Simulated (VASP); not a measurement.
The system is TiTe2, a slab with vacuum.

```
Ti Te
1.0
     3.76738    0.00000    0.00000
    -1.88369    3.26265    0.00000
     0.00000    0.00000   31.57399
Ti Te
1 2
Direct
  0.33333 0.66667 0.28504
  0.66667 0.33333 0.34085
  0.66667 0.33333 0.22924
```

Base run:

* Program: VASP 6.6.1
* Functional: PBE
* Potentials or basis: VASP PAW PBE potentials, release 64 (Ti_sv, Te)
* Cutoff: 520 eV
* k mesh: 12 × 12 × 1
* Occupations: gaussian, width 0.01 eV
* Spin: no spin polarisation

Its results: band gap on the k mesh 0.25 eV (least direct gap 0.62 eV); largest force 0.209 eV/Å.

Task: The run is repeated on the same cell with these changes: functional from PBE to r2SCAN. What comes out?

Result: Band gap on the k mesh 0.56 eV (least direct gap 0.94 eV); largest force 0.030 eV/Å.

Caveats: spin-orbit coupling is left out, which moves the levels of the heavy elements; the PAW data sets were made with another functional, which shifts forces and pressure a little (at least some runs).

A k mesh can miss the band edges.

Wall time of the runs with 3 atoms in the input: PBE single point, 3.6 min; r2SCAN single point, 15 min. They ran on one MPI rank of AMD EPYC 7R13 (Zen 3). Launch command: `mpirun -np 1 vasp_std > vasp.out`. This isn't a like-for-like benchmark. The hosts were shared, so the times are rough.
